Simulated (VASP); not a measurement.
**Na2IBr: single point with PBE**

Crystal: Na2IBr.

```xyz
4
Lattice="2.1962 1.2680 7.1636 -2.1962 1.2680 7.1636 0.0000 -2.5360 7.1636" Properties=species:S:1:pos:R:3 pbc="T T T"
Br    2.1962    1.2680    7.1636
I     0.0000    0.0000   10.7455
Na    0.0000    0.0000    5.5073
Na    0.0000    0.0000   15.9836
```

```yaml
Program: VASP 6.6.1
Task: single point
Functional: PBE
Potentials_or_basis: VASP PAW PBE potentials, release 64 (Br, I, Na_pv)
Cutoff: 500 eV
k_mesh: 4 × 4 × 4
Occupations: gaussian, width 0.01 eV
Spin: no spin polarisation
Dipole_correction: no
Further_INCAR_settings: ALGO = Normal; EDIFF = 1e-06; NBANDS = 22
```

- Pressure: 0.7 GPa
- Largest force: 0.009 eV/Å
- Band gap on the k mesh: 3.32 eV

Forces in eV/Å, atoms in the order of the input:
```
Br   0.000  0.000  0.000
I    0.000  0.000  0.000
Na   0.000  0.000 -0.009
Na   0.000  0.000  0.009
```

Levels at points of the mesh, in eV from the valence-band top:
| k point | band 10 | band 11 | band 12 | band 13 | band 14 | band 15 | band 16 | band 17 | band 18 | band 19 |
| --- | --- | --- | --- | --- | --- | --- | --- | --- | --- | --- |
| (0.00, 0.00, 0.00) | -1.21 | -1.21 | -0.48 | 0.00 | 0.00 | 3.32 | 5.24 | 7.90 | 7.90 | 8.36 |
| (0.50, 0.00, 0.00) | -2.06 | -1.67 | -1.47 | -1.08 | -0.50 | 5.58 | 5.82 | 6.50 | 7.39 | 7.54 |
| (0.50, 0.50, 0.00) | -2.34 | -1.51 | -1.26 | -0.65 | -0.44 | 4.69 | 5.18 | 5.73 | 7.92 | 7.99 |
| (0.50, 0.50, 0.50) | -1.59 | -1.20 | -1.20 | -0.02 | -0.02 | 4.55 | 5.13 | 7.25 | 8.19 | 8.27 |

It took 61 s on 1 thread of Intel Xeon 8481C, on a shared host, peak memory 0.43 GiB.

Caveat: spin-orbit coupling is left out, which moves the levels of the heavy elements.
